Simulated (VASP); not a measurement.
# Te (Fd-3m) in VASP: further runs, part 2 of 2

VASP 6.6.1.

## Step 4: Single point, PBEsol (21.97 Å³/atom)

This run uses another cell than the first one, of 21.97 Å³/atom.

The input, INCAR:

```
SYSTEM = Te
ALGO     = Normal         ! electronic algorithm
EDIFF    = 1E-6           ! SCF threshold, eV
ENCUT    = 520            ! plane-wave cutoff, eV
GGA      = PS             ! functional
ISIF     = 2              ! what is computed and relaxed
ISMEAR   = -1             ! smearing method
LASPH    = .True.         ! aspherical terms in the spheres
LCHARG   = .False.        ! write CHGCAR
LREAL    = .False.        ! projectors in reciprocal space
LWAVE    = .False.        ! write WAVECAR
NBANDS   = 13             ! bands
NELM     = 60             ! most SCF steps
PREC     = Accurate       ! precision mode
SIGMA    = 0.1            ! smearing width, eV
```

The input, KPOINTS:

```
k-points
0
Gamma
  10 10 10
  0 0 0
```

The input, POSCAR:

```
Te
1.0
    0.0000000000      2.8008349864      2.8008349864
    2.8008349864      0.0000000000      2.8008349864
    2.8008349864      2.8008349864      0.0000000000
Te
2
Direct
   -0.1250000000     -0.1250000000     -0.1250000000
    0.1250000000      0.1250000000      0.1250000000
```

Potentials or basis: VASP PAW PBE potentials, release 64 (Te).

On the command line:

```bash
$ cat potpaw_PBE.64/Te/POTCAR > POTCAR
$ mpirun -np 1 vasp_std > vasp.out
```

OUTCAR:

```text
SYSTEM = Te
   EDIFF = 1E-6
   ENCUT = 520
   GGA = PS
   ISIF = 2
   ISMEAR = -1
   LASPH = .True.
   LREAL = .False.
   NELM = 60
   PREC = Accurate

 ion  position               nearest neighbor table
   1  0.875  0.875  0.875-   2 2.43   2 2.43   2 2.43   2 2.43
   2  0.125  0.125  0.125-   1 2.43   1 2.43   1 2.43   1 2.43

  LATTYP: Found a face centered cubic cell.
 ALAT       =     5.6016699728

  Lattice vectors:

 A1 = (   0.0000000000,   2.8008349864,   2.8008349864)
 A2 = (   2.8008349864,   0.0000000000,   2.8008349864)
 A3 = (   2.8008349864,   2.8008349864,   0.0000000000)

Analysis of symmetry for initial positions (statically):
=====================================================================
 Subroutine PRICEL returns:
 Original cell was already a primitive cell.

 Routine SETGRP: Setting up the symmetry group for a
 face centered cubic supercell.

 Subroutine GETGRP returns: Found 48 space group operations
 (whereof 12 operations were pure point group operations)
 out of a pool of 48 trial point group operations.

The static configuration has the point symmetry D_3d.
 The point group associated with its full space group is O_h .

Analysis of symmetry for dynamics (positions and initial velocities):
=====================================================================
 Subroutine PRICEL returns:
 Original cell was already a primitive cell.

 Routine SETGRP: Setting up the symmetry group for a
 face centered cubic supercell.

 Subroutine GETGRP returns: Found 48 space group operations
 (whereof 12 operations were pure point group operations)
 out of a pool of 48 trial point group operations.

The dynamic configuration has the point symmetry D_3d.
 The point group associated with its full space group is O_h .

 Subroutine INISYM returns: Found 48 space group operations
 (whereof 12 operations are pure point group operations),
 and found     1 'primitive' translations

[... 119 lines left out ...]
   GGA     = PS    functional components
   LHFCALC =     F    Hartree Fock is set to
   AEXX    =    0.0000 exact exchange contribution
   IVDW    =     0    specifies the selected vdW correction
   LEPSILON=     F    determine dielectric tensor
   LRPA    =     F    only Hartree local field effects (RPA)
 non-spin polarized calculation
  energy-cutoff  :      520.00
  volume of cell :       43.94
 maximum number of plane-waves:      1243
 NGX is ok and might be reduce to    30

 number of electron      12.0000001 magnetization

 Free energy of the ion-electron system (eV)
  ---------------------------------------------------
  ext. energy  EPLUGINS =         0.00000000
  ---------------------------------------------------
  free energy    TOTEN  =         0.88094555 eV

  energy without entropy =        0.92301784  energy(sigma->0) =        0.90198170

 E-fermi :  12.5045     XC(G=0): -11.0206

 val. band max:       12.5013189976   @ k =  -0.3000   0.3000   0.1000
 cond. band min:      12.5864037795   @ k =  -0.4000   0.3000   0.1000
 fundamental gap:      0.0850847818
 Fermi energy:        12.5045390616

 k-point     1 :       0.0000    0.0000    0.0000
  band No.  band energies     occupation
      1      -6.5609      2.00000
      2       7.3720      2.00000
      3       7.3720      2.00000
      4       7.3720      2.00000
      5       7.7929      2.00000
      6      10.6503      2.00000
      7      10.6503      2.00000
      8      10.6503      2.00000
      9      15.3351      0.00000
     10      18.1221      0.00000
     11      18.1221      0.00000
     12      19.2622      0.00000
     13      19.2622      0.00000
[... 354 lines left out ...]
  band No.  band energies     occupation
      1      -4.4108      2.00000
      2       0.1387      2.00000
      3       4.3682      2.00000
      4       4.6818      2.00000
      5       9.4386      2.00000
      6      10.6738      2.00000
      7      15.1141      0.00000
      8      15.5715      0.00000
      9      18.4865      0.00000
     10      19.9260      0.00000
     11      20.4335      0.00000
     12      22.1594      0.00000
     13      22.2148      0.00000

 [... further k-points ...]

------------------------ aborting loop because EDIFF is reached ----------------------------------------

  FORCE on cell =-STRESS in cart. coord.  units (eV):
  Direction    XX          YY          ZZ          XY          YZ          ZX
  --------------------------------------------------------------------------------------
  -------------------------------------------------------------------------------------
  Total       25.7034828     25.7034828     25.7034828     -0.0000000     -0.0000000     -0.0000000
  in kB      937.1519059    937.1519059    937.1519059     -0.0000000     -0.0000000     -0.0000000
  external PRESSURE =     937.1519059 kB  Pullay stress =       0.0000000 kB

 VOLUME and BASIS-vectors are now :
 -----------------------------------------------------------------------------
  energy-cutoff  :      520.00
  volume of cell :       43.94
      direct lattice vectors                 reciprocal lattice vectors
     0.000000000  2.800834986  2.800834986    -0.178518193  0.178518193  0.178518193
     2.800834986  0.000000000  2.800834986     0.178518193 -0.178518193  0.178518193
     2.800834986  2.800834986  0.000000000     0.178518193  0.178518193 -0.178518193

 POSITION                                       TOTAL-FORCE (eV/Angst)
 -----------------------------------------------------------------------------------
      4.90146      4.90146      4.90146        -0.000000     -0.000000     -0.000000
      0.70021      0.70021      0.70021         0.000000      0.000000      0.000000
 -----------------------------------------------------------------------------------
    total drift:                               -0.000000      0.000000      0.000000

  FREE ENERGIE OF THE ION-ELECTRON SYSTEM (eV)
  ---------------------------------------------------
  free  energy   TOTEN  =         0.8809455536 eV

  energy  without entropy=        0.9230178406  energy(sigma->0) =        0.90198170
```

stdout:

```text
POSCAR found type information on POSCAR Te
 POSCAR found :  1 types and       2 ions
 scaLAPACK will be used
 -----------------------------------------------------------------------------
|                                                                             |
|                                                                             |
|     You enforced a specific xc type in the INCAR file but a different       |
|     I HOPE YOU KNOW WHAT YOU ARE DOING!                                     |
|                                                                             |
 -----------------------------------------------------------------------------

 LDA part: xc-table for (Slater+PW92), standard interpolation
 POSCAR, INCAR and KPOINTS ok, starting setup
 FFT: planning ... GRIDC
 FFT: planning ... GRID_SOFT
 FFT: planning ... GRID
 WAVECAR not read
 entering main loop
```

Wall time 16 s (1 thread of Intel Xeon Platinum 8488C (Sapphire Rapids), shared host); peak memory 0.17 GiB.

What came out:

```yaml
Free_energy: 0.8809 eV
Pressure: 93.7 GPa
Band_gap_on_the_k_mesh: zero (bands 6 and 7 overlap by 3.37 eV)
```

Caveat: the cell stands under pressure; the PAW data sets were made with another functional, which shifts forces and pressure a little; spin-orbit coupling is left out, which moves the levels of the heavy elements.

## Step 5: Single point, PBEsol (21.97 Å³/atom)

This run uses another cell than the first one, of 21.97 Å³/atom.

The input, INCAR:

```
ALGO     = Normal         # electronic algorithm
EDIFF    = 1E-6           # SCF threshold, eV
ENCUT    = 520            # plane-wave cutoff, eV
GGA      = PS             # functional
ISIF     = 2              # what is computed and relaxed
ISMEAR   = -1             # smearing method
LASPH    = True           # aspherical terms in the spheres
LCHARG   = True           # write CHGCAR
LELF     = True           # ELF
LREAL    = False          # projectors in reciprocal space
LVHAR    = True         
LWAVE    = False          # write WAVECAR
NBANDS   = 13             # bands
NELM     = 100            # most SCF steps
PREC     = Accurate       # precision mode
SIGMA    = 0.1            # smearing width, eV
```

The input, KPOINTS:

```
k-points
0
Gamma
  10 10 10
```

POSCAR is that of step 4.

Potentials or basis: VASP PAW PBE potentials, release 64 (Te).

On the command line:

```bash
$ cat potpaw_PBE.64/Te/POTCAR > POTCAR
$ mpirun -np 1 vasp_std > vasp.out
```

OUTCAR:

```text
EDIFF = 1E-6
   ENCUT = 520
   GGA = PS
   ISIF = 2
   ISMEAR = -1
   LASPH = True
   LREAL = False
   NELM = 100
   PREC = Accurate

 ion  position               nearest neighbor table
   1  0.875  0.875  0.875-   2 2.43   2 2.43   2 2.43   2 2.43
   2  0.125  0.125  0.125-   1 2.43   1 2.43   1 2.43   1 2.43

  LATTYP: Found a face centered cubic cell.
 ALAT       =     5.6016699728

  Lattice vectors:

 A1 = (   0.0000000000,   2.8008349864,   2.8008349864)
[... 569 lines left out ...]

 [... further k-points ...]

------------------------ aborting loop because EDIFF is reached ----------------------------------------

  FORCE on cell =-STRESS in cart. coord.  units (eV):
  Direction    XX          YY          ZZ          XY          YZ          ZX
  --------------------------------------------------------------------------------------
  -------------------------------------------------------------------------------------
  Total       25.7034828     25.7034828     25.7034828     -0.0000000     -0.0000000     -0.0000000
  in kB      937.1519059    937.1519059    937.1519059     -0.0000000     -0.0000000     -0.0000000
  external PRESSURE =     937.1519059 kB  Pullay stress =       0.0000000 kB

 VOLUME and BASIS-vectors are now :
 -----------------------------------------------------------------------------
  energy-cutoff  :      520.00
  volume of cell :       43.94
      direct lattice vectors                 reciprocal lattice vectors
     0.000000000  2.800834986  2.800834986    -0.178518193  0.178518193  0.178518193
     2.800834986  0.000000000  2.800834986     0.178518193 -0.178518193  0.178518193
     2.800834986  2.800834986  0.000000000     0.178518193  0.178518193 -0.178518193

 POSITION                                       TOTAL-FORCE (eV/Angst)
 -----------------------------------------------------------------------------------
      4.90146      4.90146      4.90146        -0.000000     -0.000000     -0.000000
      0.70021      0.70021      0.70021         0.000000      0.000000      0.000000
 -----------------------------------------------------------------------------------
    total drift:                               -0.000000      0.000000      0.000000

  FREE ENERGIE OF THE ION-ELECTRON SYSTEM (eV)
  ---------------------------------------------------
  free  energy   TOTEN  =         0.8809455536 eV

  energy  without entropy=        0.9230178406  energy(sigma->0) =        0.90198170
```

OSZICAR:

```text
N       E                     dE             d eps       ncg     rms          rms(c)
DAV:   1     0.511096230366E+02    0.51110E+02   -0.48077E+03  1222   0.778E+02
DAV:   2     0.325029984841E+01   -0.47859E+02   -0.45252E+02  1597   0.125E+02
DAV:   3     0.795744532702E+00   -0.24546E+01   -0.24322E+01  1563   0.297E+01
DAV:   4     0.761414090212E+00   -0.34330E-01   -0.34322E-01  1422   0.424E+00
DAV:   5     0.760696549379E+00   -0.71754E-03   -0.71754E-03  1566   0.637E-01    0.383E+01
DAV:   6     0.844616091307E+00    0.83920E-01   -0.30071E-02  1327   0.889E-01    0.229E+01
DAV:   7     0.879756057109E+00    0.35140E-01   -0.42305E-02  1412   0.107E+00    0.584E-01
DAV:   8     0.880954647177E+00    0.11986E-02   -0.45000E-03  1327   0.367E-01    0.130E-01
DAV:   9     0.880941332788E+00   -0.13314E-04   -0.11670E-04  1590   0.641E-02    0.905E-02
DAV:  10     0.880944240246E+00    0.29075E-05   -0.21146E-05  1347   0.243E-02    0.399E-02
DAV:  11     0.880945665016E+00    0.14248E-05   -0.78204E-07  1067   0.559E-03    0.688E-03
DAV:  12     0.880945553555E+00   -0.11146E-06   -0.69035E-08   776   0.186E-03
   1 F= 0.88094555E+00 E0= 0.90198170E+00  d E =-.420723E-01
```

It took 18 s on 1 thread of Intel Xeon Platinum 8488C (Sapphire Rapids), shared host; peak memory 0.17 GiB.

Results:

```yaml
Free_energy: 0.8809 eV
Pressure: 93.7 GPa
Band_gap_on_the_k_mesh: zero (bands 6 and 7 overlap by 3.37 eV)
```

Caveat: the cell stands under pressure; the PAW data sets were made with another functional, which shifts forces and pressure a little; spin-orbit coupling is left out, which moves the levels of the heavy elements.

## Step 6: Single point, PBEsol (25.49 Å³/atom)

This run uses another cell than the first one, of 25.49 Å³/atom.

The input, INCAR:

```
SYSTEM = Te
ALGO = Normal ; EDIFF = 1E-7
ENCUT = 520 ; GGA = PS
ISIF = 2 ; ISMEAR = -1
LASPH = .True. ; LCHARG = .False.
LREAL = .False. ; LWAVE = .False.
NBANDS = 13 ; NELM = 80
PREC = Accurate ; SIGMA = 0.1
```

The input, KPOINTS:

```
k-points
0
Gamma
  10 10 10
  0 0 0
```

The input, POSCAR:

```
Te
1.0
    0.0000000000      2.9428865435      2.9428865435
    2.9428865435      0.0000000000      2.9428865435
    2.9428865435      2.9428865435      0.0000000000
Te
2
Direct
   -0.1250000000     -0.1250000000     -0.1250000000
    0.1250000000      0.1250000000      0.1250000000
```

Potentials or basis: VASP PAW PBE potentials, release 64 (Te).

On the command line:

```bash
$ cat potpaw_PBE.64/Te/POTCAR > POTCAR
$ mpirun -np 1 vasp_std > vasp.out
```

Run time: 17 s. Hardware: 1 thread of Intel Xeon Platinum 8488C (Sapphire Rapids), shared host; peak memory 0.18 GiB.

It converged, with:

| Property | Result |
| --- | --- |
| Free energy | -2.2626 eV |
| Pressure | 53.5 GPa |
| Band gap on the k mesh | zero (bands 6 and 7 overlap by 2.94 eV) |

Levels at points of the mesh, in eV from the Fermi level:
| k point | band 2 | band 3 | band 4 | band 5 | band 6 | band 7 | band 8 | band 9 | band 10 | band 11 |
| --- | --- | --- | --- | --- | --- | --- | --- | --- | --- | --- |
| (0.00, 0.00, 0.00) | -5.92 | -4.76 | -4.76 | -4.76 | -1.58 | -1.58 | -1.58 | 3.00 | 5.59 | 5.59 |
| (0.50, 0.00, 0.00) | -12.22 | -6.00 | -6.00 | -4.32 | -0.14 | -0.14 | 3.66 | 6.29 | 6.32 | 6.73 |
| (0.50, 0.50, 0.00) | -13.95 | -7.37 | -7.37 | -2.76 | -2.76 | 4.62 | 4.62 | 6.97 | 6.97 | 8.13 |

Caveat: the cell stands under pressure; the PAW data sets were made with another functional, which shifts forces and pressure a little; spin-orbit coupling is left out, which moves the levels of the heavy elements.

## Step 7: Overview

```tsv
cell	gap on the mesh (eV)	pressure (GPa)
a = 3.767 Å, angles 60.0°, 2 atoms	none	157.4
a = 3.961 Å, angles 60.0°, 2 atoms	none	93.7
a = 4.162 Å, angles 60.0°, 2 atoms	none	53.5
```

Alike in all rows: task single point; level PBEsol; potentials or basis VASP PAW PBE potentials, release 64 (Te); no spin polarisation; k mesh 10 × 10 × 10; cutoff (eV) 520; smearing fermi-dirac 0.1 eV.

Caveats: the cell stands under pressure; the PAW data sets were made with another functional, which shifts forces and pressure a little; spin-orbit coupling is left out, which moves the levels of the heavy elements.

Absolute energies hang on the potentials; compare differences alone.

The gap in the log of VASP goes by the Fermi energy; the results here count the filled bands.